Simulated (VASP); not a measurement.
# Pd (P6_3/mmc) in VASP: further runs, part 2 of 2

VASP 6.6.1. The steps go on from the part before.

## Step 3: Single point, PBEsol, collinear spin (12.83 Å³/atom)

This run uses another cell than the first one, of 12.83 Å³/atom.

Input file INCAR:

```
PREC = Accurate ; ENCUT = 500
EDIFF = 1E-6 ; ISMEAR = -1
SIGMA = 0.05 ; LREAL = False
LASPH = True ; NELM = 200
ALGO = Normal ; ISIF = 2
LWAVE = False ; LCHARG = False
ISPIN = 2 ; MAGMOM = 0.176 0.176 0.171 0.171
LORBIT = 11 ; LMAXMIX = 4
GGA = PS ; NBANDS = 32
GGA_COMPAT = False
```

Input file KPOINTS:

```
Automatic mesh
0
Gamma
  15 15 4
```

Input file POSCAR:

```
Pd
1.0
    2.6175728640      0.0000000000      0.0000000000
   -1.3087864320      2.2668845965      0.0000000000
    0.0000000000      0.0000000000      8.6512058232
Pd
4
Direct
    1.0000000000      1.0000000000      1.0000000000
    1.0000000000      0.0000000000      0.5000000000
    0.3333333333      0.6666666667      0.2500000000
    0.6666666667      0.3333333333      0.7500000000
```

Potentials or basis: VASP PAW PBE potentials, release 64 (Pd).

On the command line:

```console
$ cat potpaw_PBE.64/Pd/POTCAR > POTCAR
$ mpirun -np 1 vasp_std > vasp.out
```

OUTCAR:

```text
PREC = Accurate
   ENCUT = 500
   EDIFF = 1E-6
   ISMEAR = -1
   LREAL = False
   LASPH = True
   NELM = 200
   ISIF = 2
   ISPIN = 2
   LORBIT = 11
   GGA = PS

 ion  position               nearest neighbor table
   1  0.000  0.000  0.000-   3 2.64   4 2.64   4 2.64   3 2.64   4 2.64   3 2.64
   2  0.000  0.000  0.500-   3 2.64   4 2.64   4 2.64   3 2.64   4 2.64   3 2.64
   3  0.333  0.667  0.250-   1 2.64   2 2.64   1 2.64   2 2.64   1 2.64   2 2.64
   4  0.667  0.333  0.750-   1 2.64   2 2.64   1 2.64   2 2.64   1 2.64   2 2.64

  LATTYP: Found a hexagonal cell.
 ALAT       =     2.6175728640
 C/A-ratio  =     3.3050487122

  Lattice vectors:

 A1 = (   2.6175728640,   0.0000000000,   0.0000000000)
 A2 = (  -1.3087864320,   2.2668845965,   0.0000000000)
 A3 = (   0.0000000000,   0.0000000000,   8.6512058232)

Analysis of symmetry for initial positions (statically):
=====================================================================
 Subroutine PRICEL returns:
 Original cell was already a primitive cell.

 Routine SETGRP: Setting up the symmetry group for a
 hexagonal supercell.

 Subroutine GETGRP returns: Found 24 space group operations
 (whereof 12 operations were pure point group operations)
 out of a pool of 24 trial point group operations.

The static configuration has the point symmetry D_3d.
 The point group associated with its full space group is D_6h.

Analysis of symmetry for dynamics (positions and initial velocities):
=====================================================================
 Subroutine PRICEL returns:
 Original cell was already a primitive cell.

 Routine SETGRP: Setting up the symmetry group for a
 hexagonal supercell.

 Subroutine GETGRP returns: Found 24 space group operations
 (whereof 12 operations were pure point group operations)
 out of a pool of 24 trial point group operations.

The dynamic configuration has the point symmetry D_3d.
 The point group associated with its full space group is D_6h.

Analysis of structural, dynamic, and magnetic symmetry:
=====================================================================
 Subroutine PRICEL returns:
 Original cell was already a primitive cell.

 Routine SETGRP: Setting up the symmetry group for a
 hexagonal supercell.

 Subroutine GETGRP returns: Found 24 space group operations
 (whereof 12 operations were pure point group operations)
 out of a pool of 24 trial point group operations.

The overall configuration has the point symmetry D_3d.
 The point group associated with its full space group is D_6h.

 Subroutine INISYM returns: Found 24 space group operations
 (whereof 12 operations are pure point group operations),
 and found     1 'primitive' translations

----------------------------------------------------------------------------------------

                                     Primitive cell

  volume of cell :      51.3340

  direct lattice vectors                    reciprocal lattice vectors
     2.617572864  0.000000000  0.000000000     0.382033300  0.220567029  0.000000000
    -1.308786432  2.266884597  0.000000000     0.000000000  0.441134058  0.000000000
     0.000000000  0.000000000  8.651205823     0.000000000  0.000000000  0.115590823

  length of vectors
     2.617572864  2.617572864  8.651205823     0.441134058  0.441134058  0.115590823
[... 84 lines left out ...]
   NELM   =    200;   NELMIN=  2; NELMDL= -5     # of ELM steps
   EDIFF  = 0.1E-05   stopping-criterion for ELM
   LREAL  =      F    real-space projection
   EDIFFG = 0.1E-04   stopping-criterion for IOM
   NSW    =      0    number of steps for IOM
   IBRION =     -1    ionic relax: 0-MD 1-quasi-New 2-CG
   NFREE  =      0    steps in history (QN), initial steepest desc. (CG)
   ISIF   =      2    stress and relaxation
   ISYM   =      2    0-nonsym 1-usesym 2-fastsym
   POTIM  = 0.5000    time-step for ionic-motion
   TEBEG  =    0.0;   TEEND  =   0.0 temperature during run
   PSTRESS=    0.0 pullay stress
   NELECT =      40.0000    total number of electrons
   NUPDOWN=      -1.0000    fix difference up-down
   EMIN   =  10.00;   EMAX   =-10.00  energy-range for DOS
   EFERMI =   0.00;   METHOD = LEGACY
   ISMEAR =    -1;   SIGMA  =   0.05  broadening in eV -4-tet -1-fermi 0-gaus
   EFERMI_NEDOS =   21; number of points for ismear=-14 and -15
   IALGO  =     38    algorithm
   IMIX   =      4    mixing-type and parameters
     AMIX     =   0.40;   BMIX     =  1.00
     AMIX_MAG =   1.60;   BMIX_MAG =  1.00
  volume/ion in A,a.u.               =      12.83        86.60
  Fermi-wavevector in a.u.,A,eV,Ry     =   1.506468  2.846812 30.877681  2.269446
  Thomas-Fermi vector in A             =   2.617181
   LORBIT       =     11    0 simple, 1 ext, 2 COOP (PROOUT), +10 PAW based schemes
   GGA     = PS    functional components
   LHFCALC =     F    Hartree Fock is set to
   AEXX    =    0.0000 exact exchange contribution
   IVDW    =     0    specifies the selected vdW correction
   LEPSILON=     F    determine dielectric tensor
   LRPA    =     F    only Hartree local field effects (RPA)
 spin polarized calculation
  energy-cutoff  :      500.00
  volume of cell :       51.33
 maximum number of plane-waves:      1317
 NGX is ok and might be reduce to    20

 number of electron      39.9999993 magnetization       0.0015996

 Free energy of the ion-electron system (eV)
  ---------------------------------------------------
  ext. energy  EPLUGINS =         0.00000000
  ---------------------------------------------------
  free energy    TOTEN  =       -23.14109061 eV

  energy without entropy =      -23.07964687  energy(sigma->0) =      -23.11036874

 E-fermi :  12.2050     XC(G=0): -14.2617

 val. band max:       12.1985132688   @ k =   0.4667   0.0667   0.5000
 cond. band min:      12.2096038454   @ k =   0.4667  -0.0000   0.5000
 fundamental gap:      0.0110905766
 Fermi energy:        12.2050210118

 spin component 1

 k-point     1 :       0.0000    0.0000    0.0000
  band No.  band energies     occupation
      1       3.7892      1.00000
      2       5.5767      1.00000
      3       5.5855      1.00000
      4       5.6302      1.00000
      5       8.5085      1.00000
      6       8.5198      1.00000
[... 829 lines left out ...]
     31      25.5370      0.00000
     32      26.5100      0.00000

 [... further k-points ...]

 spin component 2

 k-point     1 :       0.0000    0.0000    0.0000
  band No.  band energies     occupation
      1       3.7893      1.00000
      2       5.5768      1.00000
      3       5.5856      1.00000
      4       5.6304      1.00000
      5       8.5087      1.00000
      6       8.5201      1.00000
[... 829 lines left out ...]
     31      25.5371      0.00000
     32      26.5102      0.00000

 [... further k-points ...]

------------------------ aborting loop because EDIFF is reached ----------------------------------------

  FORCE on cell =-STRESS in cart. coord.  units (eV):
  Direction    XX          YY          ZZ          XY          YZ          ZX
  --------------------------------------------------------------------------------------
  -------------------------------------------------------------------------------------
  Total       11.6387615     11.6387615     11.3976842      0.0000000      0.0000000      0.0000000
  in kB      363.2557660    363.2557660    355.7315337      0.0000000      0.0000000      0.0000000
  external PRESSURE =     360.7476886 kB  Pullay stress =       0.0000000 kB

 VOLUME and BASIS-vectors are now :
 -----------------------------------------------------------------------------
  energy-cutoff  :      500.00
  volume of cell :       51.33
      direct lattice vectors                 reciprocal lattice vectors
     2.617572864  0.000000000  0.000000000     0.382033300  0.220567029  0.000000000
    -1.308786432  2.266884597  0.000000000     0.000000000  0.441134058  0.000000000
     0.000000000  0.000000000  8.651205823     0.000000000  0.000000000  0.115590823

 POSITION                                       TOTAL-FORCE (eV/Angst)
 -----------------------------------------------------------------------------------
      0.00000      0.00000      0.00000        -0.000000      0.000000      0.000000
      0.00000      0.00000      4.32560        -0.000000      0.000000      0.000000
     -0.00000      1.51126      2.16280        -0.000000      0.000000     -0.000000
      1.30879      0.75563      6.48840         0.000000     -0.000000     -0.000000
 -----------------------------------------------------------------------------------
    total drift:                                0.000000     -0.000000      0.000000

  FREE ENERGIE OF THE ION-ELECTRON SYSTEM (eV)
  ---------------------------------------------------
  free  energy   TOTEN  =       -23.1410906060 eV

  energy  without entropy=      -23.0796468732  energy(sigma->0) =      -23.11036874

 total charge

# of ion       s       p       d       tot
------------------------------------------
    1        0.559   0.647   8.575   9.781
    2        0.559   0.647   8.575   9.781
    3        0.559   0.651   8.570   9.780
    4        0.559   0.651   8.570   9.780
--------------------------------------------------
tot          2.236   2.596  34.291  39.123

 magnetization (x)

# of ion       s       p       d       tot
------------------------------------------
    1        0.000  -0.000   0.000   0.000
    2        0.000  -0.000   0.000   0.000
    3        0.000   0.000   0.000   0.000
    4        0.000   0.000   0.000   0.000
--------------------------------------------------
tot          0.000   0.000   0.001   0.001
```

OSZICAR:

```text
N       E                     dE             d eps       ncg     rms          rms(c)
DAV:   1     0.268137007885E+03    0.26814E+03   -0.19167E+04 10368   0.119E+03
DAV:   2    -0.172859903976E+02   -0.28542E+03   -0.27027E+03 11528   0.303E+02
DAV:   3    -0.246550057649E+02   -0.73690E+01   -0.72929E+01 12296   0.540E+01
DAV:   4    -0.247152764460E+02   -0.60271E-01   -0.60259E-01 11952   0.480E+00
DAV:   5    -0.247162646656E+02   -0.98822E-03   -0.98821E-03 12424   0.655E-01    0.248E+01
DAV:   6    -0.232806666383E+02    0.14356E+01   -0.26093E+00 11840   0.127E+01    0.117E+01
DAV:   7    -0.231800046905E+02    0.10066E+00   -0.29042E-01 12088   0.387E+00    0.414E+00
DAV:   8    -0.233238147204E+02   -0.14381E+00   -0.16021E+00 11056   0.924E+00    0.466E+00
DAV:   9    -0.231400322411E+02    0.18378E+00   -0.64483E-01 10872   0.667E+00    0.571E-01
DAV:  10    -0.231408460417E+02   -0.81380E-03   -0.68796E-03 11960   0.508E-01    0.180E-01
DAV:  11    -0.231408954179E+02   -0.49376E-04   -0.22284E-04 12144   0.108E-01    0.827E-02
DAV:  12    -0.231410540419E+02   -0.15862E-03   -0.28242E-05 12352   0.339E-02    0.486E-02
DAV:  13    -0.231410745587E+02   -0.20517E-04   -0.62315E-06 10832   0.185E-02    0.276E-02
DAV:  14    -0.231410854657E+02   -0.10907E-04   -0.25484E-06  8072   0.111E-02    0.207E-02
DAV:  15    -0.231410897796E+02   -0.43139E-05   -0.26528E-06  6688   0.115E-02    0.576E-03
DAV:  16    -0.231410906060E+02   -0.82641E-06   -0.21949E-07  6152   0.322E-03
   1 F= -.23141091E+02 E0= -.23110369E+02  d E =-.614437E-01  mag=     0.0001
```

It took 3.7 min on 1 thread of Oxide Virtual Turin-like, shared host; peak memory 0.26 GiB.

What came out:

* Free energy: -23.1411 eV
* Pressure: 36.1 GPa
* Band gap on the k mesh: zero (filled and empty bands overlap)
* Net moment: 0.00 μB per cell
* Valence electrons inside the program's atomic spheres: Pd 9.78

Stress tensor (GPa, compression positive):
```
36.33  0.00  0.00
 0.00 36.33  0.00
 0.00  0.00 35.57
```

Levels at points of the mesh, in eV from the Fermi level:
Spin up:
| k point | band 16 | band 17 | band 18 | band 19 | band 20 | band 21 | band 22 | band 23 | band 24 | band 25 |
| --- | --- | --- | --- | --- | --- | --- | --- | --- | --- | --- |
| (0.00, 0.00, 0.00) | -1.91 | -1.91 | -1.34 | -1.34 | -0.88 | -0.88 | -0.16 | -0.16 | 0.46 | 8.25 |
| (0.00, 0.00, 0.50) | -1.63 | -1.63 | -1.63 | -1.47 | -1.47 | -0.47 | -0.47 | -0.47 | -0.47 | 10.93 |
Spin down:
```csv
k point,band 17,band 18,band 19,band 20,band 21,band 22,band 23,band 24
"(0.00, 0.00, 0.00)",-1.91,-1.34,-1.34,-0.88,-0.88,-0.16,-0.16,0.46
"(0.00, 0.00, 0.50)",-1.63,-1.63,-1.47,-1.47,-0.47,-0.47,-0.47,-0.47
```

Caveat: the cell stands under pressure; the PAW data sets were made with another functional, which shifts forces and pressure a little.
